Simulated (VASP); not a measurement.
# BeS (R3m) in VASP: notebook

BeS is run at these levels: PBE; tasks: single point.

All numbers are computed with VASP 6.6.1; they aren't measurements. Logs are shortened: lines on timing, memory, paths and dates and some standing lists are left out, and cuts for length are marked.

### 1 The cell of the first run

The structure is trigonal, space group R3m (No. 160). Conventional cell: a = 3.305 Å, b = 3.305 Å, c = 8.562 Å, α = 90.00°, β = 90.00°, γ = 120.00°. Within 2.7 Å of Be (site symmetry 3m) lie 4 S at 2.05 to 2.10 Å. Within 2.7 Å of S (site symmetry 3m) lie 4 Be at 2.05 to 2.10 Å.

### 2 Single point, PBE (epitaxial 111 strain -4.0%)

Input file INCAR:

```
SYSTEM = BeS
  PREC = Accurate
  ENCUT = 520
  EDIFF = 1E-7
  ISMEAR = 0
  SIGMA = 0.01
  LREAL = .FALSE.
  LASPH = .TRUE.
  NELM = 80
  ALGO = Normal
  ISIF = 2
  LWAVE = .FALSE.
  LCHARG = .TRUE.
  GGA = PE
  LELF = .TRUE.
  LVHAR = .TRUE.
  NBANDS = 11
```

Input file KPOINTS:

```
Automatic mesh
0
G
  6 6 6
  0 0 0
```

Input file POSCAR:

```
BeS
1.0
    0.0898538628      2.4267878440      2.4267878440
    2.4267878440      0.0898538628      2.4267878440
    2.4267878440      2.4267878440      0.0898538628
Be S
1 1
Direct
    0.0021169931      0.0021169931      0.0021169931
    0.2478830069      0.2478830069      0.2478830069
```

Potentials or basis: VASP PAW PBE potentials, release 64 (Be, S).

The run is started by

```sh
> cat potpaw_PBE.64/Be/POTCAR potpaw_PBE.64/S/POTCAR > POTCAR
> mpirun -np 1 vasp_std > vasp.out
```

OUTCAR:

```text
SYSTEM = BeS
   PREC = Accurate
   ENCUT = 520
   EDIFF = 1E-7
   ISMEAR = 0
   LREAL = .FALSE.
   LASPH = .TRUE.
   NELM = 80
   ISIF = 2
   GGA = PE

 ion  position               nearest neighbor table
   1  0.002  0.002  0.002-   2 2.05   2 2.05   2 2.05   2 2.10
   2  0.248  0.248  0.248-   1 2.05   1 2.05   1 2.05   1 2.10

  LATTYP: Found a trigonal (rhomboedric) cell.
 ALAT       =     3.4331723225
 COS(alpha) =     0.5366579861

  Lattice vectors:

 A1 = (   0.0898538628,   2.4267878440,   2.4267878440)
 A2 = (   2.4267878440,   0.0898538628,   2.4267878440)
 A3 = (   2.4267878440,   2.4267878440,   0.0898538628)

Analysis of symmetry for initial positions (statically):
=====================================================================
 Subroutine PRICEL returns:
 Original cell was already a primitive cell.

 Routine SETGRP: Setting up the symmetry group for a
 trigonal (rhombohedral) supercell.

 Subroutine GETGRP returns: Found  6 space group operations
 (whereof  6 operations were pure point group operations)
 out of a pool of 12 trial point group operations.

The static configuration has the point symmetry C_3v.

Analysis of symmetry for dynamics (positions and initial velocities):
=====================================================================
 Subroutine PRICEL returns:
 Original cell was already a primitive cell.

 Routine SETGRP: Setting up the symmetry group for a
 trigonal (rhombohedral) supercell.

 Subroutine GETGRP returns: Found  6 space group operations
 (whereof  6 operations were pure point group operations)
 out of a pool of 12 trial point group operations.

The dynamic configuration has the point symmetry C_3v.

 Subroutine INISYM returns: Found  6 space group operations
 (whereof  6 operations are pure point group operations),
 and found     1 'primitive' translations

----------------------------------------------------------------------------------------

                                     Primitive cell

  volume of cell :      26.9974

  direct lattice vectors                    reciprocal lattice vectors
     0.089853863  2.426787844  2.426787844    -0.217844498  0.210066606  0.210066606
     2.426787844  0.089853863  2.426787844     0.210066606 -0.217844498  0.210066606
     2.426787844  2.426787844  0.089853863     0.210066606  0.210066606 -0.217844498

  length of vectors
     3.433172323  3.433172323  3.433172323     0.368391345  0.368391345  0.368391345

  position of ions in fractional coordinates (direct lattice)
     0.002116993  0.002116993  0.002116993
     0.247883007  0.247883007  0.247883007

  ion indices of the primitive-cell ions
   primitive index   ion index
                 1           1
                 2           2

----------------------------------------------------------------------------------------

 KPOINTS: Automatic mesh

Automatic generation of k-mesh.
 Grid dimensions read from file:
 generate k-points for:    6    6    6

 Generating k-lattice:

  Cartesian coordinates                     Fractional coordinates (reciprocal lattice)
    -0.036307416  0.035011101  0.035011101     0.166666667  0.000000000  0.000000000
     0.035011101 -0.036307416  0.035011101     0.000000000  0.166666667  0.000000000
     0.035011101  0.035011101 -0.036307416     0.000000000  0.000000000  0.166666667

  Length of vectors
     0.061398558  0.061398558  0.061398558

  Shift w.r.t. Gamma in fractional coordinates (k-lattice)
     0.000000000  0.000000000  0.000000000

 Subroutine IBZKPT returns following result:
 ===========================================

 Found     32 irreducible k-points:

 Following reciprocal coordinates:
            Coordinates               Weight
  0.000000  0.000000  0.000000      1.000000
  0.166667  0.000000  0.000000      6.000000
  0.333333 -0.000000  0.000000      6.000000
  0.500000  0.000000  0.000000      3.000000
  0.166667  0.166667  0.000000      6.000000
  0.333333  0.166667  0.000000     12.000000
[... 16 lines left out ...]
  0.500000  0.500000  0.166667      6.000000
 -0.333333  0.500000  0.166667     12.000000
 [... further k-points ...]
   k-points           NKPTS =     32   k-points in BZ     NKDIM =     32   number of bands    NBANDS=     11
   number of dos      NEDOS =    301   number of ions     NIONS =      2
   total plane-waves  NPLWV =  21952
   dimension x,y,z NGX =    28 NGY =   28 NGZ =   28
   dimension x,y,z NGXF=    56 NGYF=   56 NGZF=   56
   ions per type =               1   1
   NGX,Y,Z   is equivalent  to a cutoff of  13.56, 13.56, 13.56 a.u.
   NGXF,Y,Z  is equivalent  to a cutoff of  27.12, 27.12, 27.12 a.u.
 SYSTEM =  BeS
   PREC   = accura    normal or accurate (medium, high low for compatibility)
   ISTART =      0    job   : 0-new  1-cont  2-samecut
   ICHARG =      2    charge: 1-file 2-atom 10-const
   ISPIN  =      1    spin polarized calculation?
   LNONCOLLINEAR =      F non collinear calculations
   LSORBIT =      F    spin-orbit coupling
   LASPH  =      T    aspherical Exc in radial PAW
   ENCUT  =  520.0 eV  38.22 Ry    6.18 a.u.   6.38  6.38  6.38*2*pi/ulx,y,z
   NELM   =     80;   NELMIN=  2; NELMDL= -5     # of ELM steps
   EDIFF  = 0.1E-06   stopping-criterion for ELM
   LREAL  =      F    real-space projection
   EDIFFG = 0.1E-05   stopping-criterion for IOM
   NSW    =      0    number of steps for IOM
   IBRION =     -1    ionic relax: 0-MD 1-quasi-New 2-CG
   NFREE  =      0    steps in history (QN), initial steepest desc. (CG)
   ISIF   =      2    stress and relaxation
   ISYM   =      2    0-nonsym 1-usesym 2-fastsym
   POTIM  = 0.5000    time-step for ionic-motion
   TEBEG  =    0.0;   TEEND  =   0.0 temperature during run
   PSTRESS=    0.0 pullay stress
   NELECT =       8.0000    total number of electrons
   NUPDOWN=      -1.0000    fix difference up-down
   EMIN   =  10.00;   EMAX   =-10.00  energy-range for DOS
   EFERMI =   0.00;   METHOD = LEGACY
   ISMEAR =     0;   SIGMA  =   0.01  broadening in eV -4-tet -1-fermi 0-gaus
   EFERMI_NEDOS =   21; number of points for ismear=-14 and -15
   IALGO  =     38    algorithm
   IMIX   =      4    mixing-type and parameters
     AMIX     =   0.40;   BMIX     =  1.00
     AMIX_MAG =   1.60;   BMIX_MAG =  1.00
  volume/ion in A,a.u.               =      13.50        91.09
  Fermi-wavevector in a.u.,A,eV,Ry     =   1.091435  2.062512 16.207663  1.191230
  Thomas-Fermi vector in A             =   2.227680
   LORBIT       =      0    0 simple, 1 ext, 2 COOP (PROOUT), +10 PAW based schemes
   GGA     = PE    functional components
   LHFCALC =     F    Hartree Fock is set to
   AEXX    =    0.0000 exact exchange contribution
   IVDW    =     0    specifies the selected vdW correction
   LEPSILON=     F    determine dielectric tensor
   LRPA    =     F    only Hartree local field effects (RPA)
 non-spin polarized calculation
 Gauss-broadening in eV      SIGMA  =   0.01
  energy-cutoff  :      520.00
  volume of cell :       27.00
 maximum number of plane-waves:       740
 NGX is ok and might be reduce to    28
   NGX = 13   NGY = 13   NGZ = 13

 number of electron       8.0000000 magnetization

 Free energy of the ion-electron system (eV)
  ---------------------------------------------------
  ext. energy  EPLUGINS =         0.00000000
  ---------------------------------------------------
  free energy    TOTEN  =        -9.93220034 eV

  energy without entropy =       -9.93220034  energy(sigma->0) =       -9.93220034

 E-fermi :   5.0719     XC(G=0):  -9.9601

 val. band max:        4.9478648766   @ k =   0.0000   0.0000   0.0000
 cond. band min:       7.6992217493   @ k =   0.5000   0.5000   0.0000
 fundamental gap:      2.7513568727
 Fermi energy:         5.0719194434

 k-point     1 :       0.0000    0.0000    0.0000
  band No.  band energies     occupation
      1      -9.3122      2.00000
      2       4.4231      2.00000
      3       4.9479      2.00000
      4       4.9479      2.00000
      5       9.6635      0.00000
      6      10.6744      0.00000
      7      10.6744      0.00000
      8      11.3896      0.00000
      9      17.7094      0.00000
     10      17.7094      0.00000
     11      20.0989      0.00000

 k-point     2 :       0.1667    0.0000    0.0000
  band No.  band energies     occupation
      1      -8.9637      2.00000
      2       2.8899      2.00000
      3       4.1435      2.00000
      4       4.5393      2.00000
      5      10.0951      0.00000
      6      10.8943      0.00000
      7      11.2775      0.00000
      8      13.2949      0.00000
      9      16.4971      0.00000
     10      16.8767      0.00000
     11      19.5767      0.00000

 k-point     3 :       0.3333   -0.0000    0.0000
  band No.  band energies     occupation
      1      -8.0771      2.00000
      2       0.0021      2.00000
      3       3.6400      2.00000
      4       3.9245      2.00000
      5      10.2700      0.00000
      6      11.1994      0.00000
      7      11.5824      0.00000
      8      15.4188      0.00000
      9      17.1507      0.00000
     10      18.0043      0.00000
     11      19.4593      0.00000

 k-point     4 :       0.5000    0.0000    0.0000
  band No.  band energies     occupation
      1      -7.4532      2.00000
      2      -1.3688      2.00000
      3       3.4445      2.00000
      4       3.6774      2.00000
      5      10.2428      0.00000
      6      11.0735      0.00000
      7      11.4123      0.00000
      8      16.0837      0.00000
      9      19.0403      0.00000
     10      20.6435      0.00000
     11      20.7563      0.00000
[... 239 lines left out ...]
 k-point    22 :      -0.1667    0.3333    0.1667
  band No.  band energies     occupation
      1      -7.4268      2.00000
      2       0.0732      2.00000
      3       1.6206      2.00000
      4       2.6518      2.00000
      5      10.3374      0.00000
      6      11.6646      0.00000
      7      12.6467      0.00000
      8      15.1534      0.00000
      9      17.7781      0.00000
     10      20.1409      0.00000
     11      22.3279      0.00000

 k-point    23 :       0.5000    0.5000    0.1667
  band No.  band energies     occupation
      1      -7.1978      2.00000
      2      -0.1206      2.00000
      3       1.1435      2.00000
      4       2.5480      2.00000
      5       8.9504      0.00000
      6      10.8435      0.00000
      7      16.0297      0.00000
      8      16.5020      0.00000
      9      19.0721      0.00000
     10      19.9513      0.00000
     11      21.5215      0.00000

 k-point    24 :      -0.3333    0.5000    0.1667
  band No.  band energies     occupation
      1      -6.8877      2.00000
      2      -0.1026      2.00000
      3       1.0575      2.00000
      4       1.3934      2.00000
      5       9.8149      0.00000
      6      11.5578      0.00000
      7      14.7610      0.00000
      8      15.8667      0.00000
      9      19.3956      0.00000
     10      19.7404      0.00000
     11      22.3139      0.00000

 [... further k-points ...]
[... 5 lines left out ...]
  --------------------------------------------------------------------------------------
  -------------------------------------------------------------------------------------
  Total        1.2986601      1.2986601      1.2986601     -0.6004137     -0.6004137     -0.6004137
  in kB       77.0699081     77.0699081     77.0699081    -35.6319788    -35.6319788    -35.6319788
  external PRESSURE =      77.0699081 kB  Pullay stress =       0.0000000 kB

 VOLUME and BASIS-vectors are now :
 -----------------------------------------------------------------------------
  energy-cutoff  :      520.00
  volume of cell :       27.00
      direct lattice vectors                 reciprocal lattice vectors
     0.089853863  2.426787844  2.426787844    -0.217844498  0.210066606  0.210066606
     2.426787844  0.089853863  2.426787844     0.210066606 -0.217844498  0.210066606
     2.426787844  2.426787844  0.089853863     0.210066606  0.210066606 -0.217844498

 POSITION                                       TOTAL-FORCE (eV/Angst)
 -----------------------------------------------------------------------------------
      0.01047      0.01047      0.01047         0.009254      0.009254      0.009254
      1.22539      1.22539      1.22539        -0.009254     -0.009254     -0.009254
 -----------------------------------------------------------------------------------
    total drift:                                0.000024      0.000024      0.000024

  FREE ENERGIE OF THE ION-ELECTRON SYSTEM (eV)
  ---------------------------------------------------
  free  energy   TOTEN  =        -9.9322003407 eV

  energy  without entropy=       -9.9322003407  energy(sigma->0) =       -9.93220034
```

Run time: 10 s. Hardware: 1 thread of Intel Xeon 6975P-C, shared host; peak memory 0.15 GiB.

Results:

| Quantity | Value |
| --- | --- |
| Free energy | -9.9322 eV |
| Pressure | 7.7 GPa |
| Largest force | 0.016 eV/Å |
| Band gap on the k mesh | 2.75 eV, indirect (least direct gap 4.72 eV) |

Forces in eV/Å, atoms in the order of the input:
```
Be   0.009  0.009  0.009
S   -0.009 -0.009 -0.009
```

Stress tensor (GPa, compression positive):
```
 7.71 -3.56 -3.56
-3.56  7.71 -3.56
-3.56 -3.56  7.71
```

Caveat: the cell differs from its parent crystal (epitaxial 111 strain -4.0%).

### 3 Single point, PBE (epitaxial 111 strain -3.0%)

Input file INCAR:

```
SYSTEM = BeS
ALGO = Normal
EDIFF = 1E-6
ENCUT = 520
GGA = PE
ISIF = 2
ISMEAR = 0
LASPH = .True.
LCHARG = .False.
LREAL = .False.
LWAVE = .False.
NBANDS = 11
NELM = 100
PREC = Accurate
SIGMA = 0.01
```

Input file KPOINTS:

```
k-points
0
Gamma
  6 6 6
  0 0 0
```

Input file POSCAR:

```
BeS
1.0
    0.0672913060      2.4285683494      2.4285683494
    2.4285683494      0.0672913060      2.4285683494
    2.4285683494      2.4285683494      0.0672913060
Be S
1 1
Direct
    0.0015115326      0.0015115326      0.0015115326
    0.2484884674      0.2484884674      0.2484884674
```

Potentials or basis: VASP PAW PBE potentials, release 64 (Be, S).

The run is started by

```sh
> cat potpaw_PBE.64/Be/POTCAR potpaw_PBE.64/S/POTCAR > POTCAR
> mpirun -np 1 vasp_std > vasp.out
```

Run time: 10 s. Hardware: 1 thread of Intel Xeon 6975P-C, shared host; peak memory 0.15 GiB.

It converged, with:

```
Free energy            : -9.9662 eV
Pressure               : 5.7 GPa
Largest force          : 0.015 eV/Å
Band gap on the k mesh : 2.87 eV, indirect (least direct gap 4.98 eV)
```

Forces on the atoms (eV/Å):
```
Be   0.008  0.008  0.008
S   -0.008 -0.008 -0.008
```

Stress tensor (GPa, compression positive):
```
 5.70 -2.58 -2.58
-2.58  5.70 -2.58
-2.58 -2.58  5.70
```

Levels at points of the mesh, in eV from the valence-band top:
```csv
k point,band 2,band 3,band 4,band 5,band 6,band 7
"(0.00, 0.00, 0.00)",-0.37,0.00,0.00,4.98,5.72,5.72
"(0.50, 0.00, 0.00)",-6.15,-1.36,-1.20,5.35,6.23,6.51
"(0.50, 0.50, 0.00)",-5.35,-3.07,-2.71,2.87,4.79,12.83
"(0.50, 0.50, 0.50)",-6.21,-0.97,-0.97,5.85,6.65,6.65
```

Caveat: the cell differs from its parent crystal (epitaxial 111 strain -3.0%). A k mesh can miss the band edges.

### 4 Single point, PBE (epitaxial 111 strain -2.0%)

Input file INCAR:

```
SYSTEM = BeS
PREC = Accurate ; ENCUT = 520
EDIFF = 1E-6 ; ISMEAR = 0
SIGMA = 0.01 ; LREAL = .False.
LASPH = .True. ; NELM = 80
ALGO = Normal ; ISIF = 2
LWAVE = .False. ; LCHARG = .True.
GGA = PE ; LELF = .True.
LVHAR = .True. ; NBANDS = 11
```

Input file KPOINTS:

```
regular mesh
0
Gamma
  6 6 6
  0 0 0
```

Input file POSCAR:

```
BeS
1.0
    0.0446385430      2.4302586488      2.4302586488
    2.4302586488      0.0446385430      2.4302586488
    2.4302586488      2.4302586488      0.0446385430
Be S
1 1
Direct
    0.0009896310      0.0009896310      0.0009896310
    0.2490103690      0.2490103690      0.2490103690
```

The run is started by

```sh
> cat potpaw_PBE.64/Be/POTCAR potpaw_PBE.64/S/POTCAR > POTCAR
> mpirun -np 1 vasp_std > vasp.out
```

It took 12 s on 1 thread of Intel Xeon 6975P-C, shared host; peak memory 0.15 GiB.

The run converged. Its results:

```yaml
Free_energy: -9.9902 eV
Pressure: 3.8 GPa
Largest_force: 0.006 eV/Å
Band_gap_on_the_k_mesh: 2.97 eV, indirect (least direct gap 5.23 eV)
```

Forces in eV/Å, atoms in the order of the input:
```
Be   0.003  0.003  0.003
S   -0.003 -0.003 -0.003
```

Stress tensor (GPa, compression positive):
```
 3.83 -1.65 -1.65
-1.65  3.83 -1.65
-1.65 -1.65  3.83
```

Levels at points of the mesh, in eV from the valence-band top:
```
           k point  band 2  band 3  band 4  band 5  band 6  band 7
(0.00, 0.00, 0.00)   -0.23    0.00    0.00    5.23    5.71    5.71
(0.50, 0.00, 0.00)   -6.00   -1.24   -1.14    5.39    6.35    6.53
(0.50, 0.50, 0.00)   -5.21   -2.91   -2.67    2.97    4.83   12.80
(0.50, 0.50, 0.50)   -6.03   -0.99   -0.99    5.71    6.62    6.62
```

Caveat: the cell differs from its parent crystal (epitaxial 111 strain -2.0%).

### 5 Single point, PBE (epitaxial 111 strain -1.0%)

Input file INCAR:

```
PREC     = Accurate       # precision mode
ENCUT    = 520            # plane-wave cutoff, eV
EDIFF    = 1E-6           # SCF threshold, eV
ISMEAR   = 0              # smearing method
SIGMA    = 0.01           # smearing width, eV
LREAL    = F              # projectors in reciprocal space
LASPH    = T              # aspherical terms in the spheres
NELM     = 100            # most SCF steps
ALGO     = Normal         # electronic algorithm
ISIF     = 2              # what is computed and relaxed
LWAVE    = F              # write WAVECAR
LCHARG   = F              # write CHGCAR
GGA      = PE             # functional
NBANDS   = 11             # bands
```

Input file KPOINTS:

```
Automatic mesh
0
Gamma
  6 6 6
```

Input file POSCAR:

```
BeS
1.0
    0.0220824410      2.4320456090      2.4320456090
    2.4320456090      0.0220824410      2.4320456090
    2.4320456090      2.4320456090      0.0220824410
Be S
1 1
Direct
    0.0004606679      0.0004606679      0.0004606679
    0.2495393321      0.2495393321      0.2495393321
```

The run is started by

```sh
> cat potpaw_PBE.64/Be/POTCAR potpaw_PBE.64/S/POTCAR > POTCAR
> mpirun -np 1 vasp_std > vasp.out
```

Wall time 10 s (1 thread of Intel Xeon 6975P-C, shared host); peak memory 0.15 GiB.

It converged, with:

```yaml
Free_energy: -10.0047 eV
Pressure: 2.1 GPa
Largest_force: 0.004 eV/Å
Band_gap_on_the_k_mesh: 3.06 eV, indirect (least direct gap 5.46 eV)
```

Forces on the atoms (eV/Å):
```
Be   0.003  0.003  0.003
S   -0.003 -0.003 -0.003
```

Stress tensor (GPa, compression positive):
```
 2.11 -0.79 -0.79
-0.79  2.11 -0.79
-0.79 -0.79  2.11
```

Levels at points of the mesh, in eV from the valence-band top:
```tsv
k point	band 1	band 2	band 3	band 4	band 5	band 6	band 7	band 8	band 9
(0.00, 0.00, 0.00)	-13.76	-0.10	0.00	0.00	5.46	5.69	5.69	5.94	12.79
(0.50, 0.00, 0.00)	-12.12	-5.85	-1.12	-1.08	5.42	6.46	6.55	11.18	14.75
(0.50, 0.50, 0.00)	-11.59	-5.08	-2.75	-2.63	3.06	4.88	12.76	12.81	15.59
(0.50, 0.50, 0.50)	-12.19	-5.87	-1.00	-1.00	5.57	6.59	6.59	11.25	14.86
```

Caveat: the cell differs from its parent crystal (epitaxial 111 strain -1.0%). A k mesh can miss the band edges.

(Part 1 of 2 ends here.)
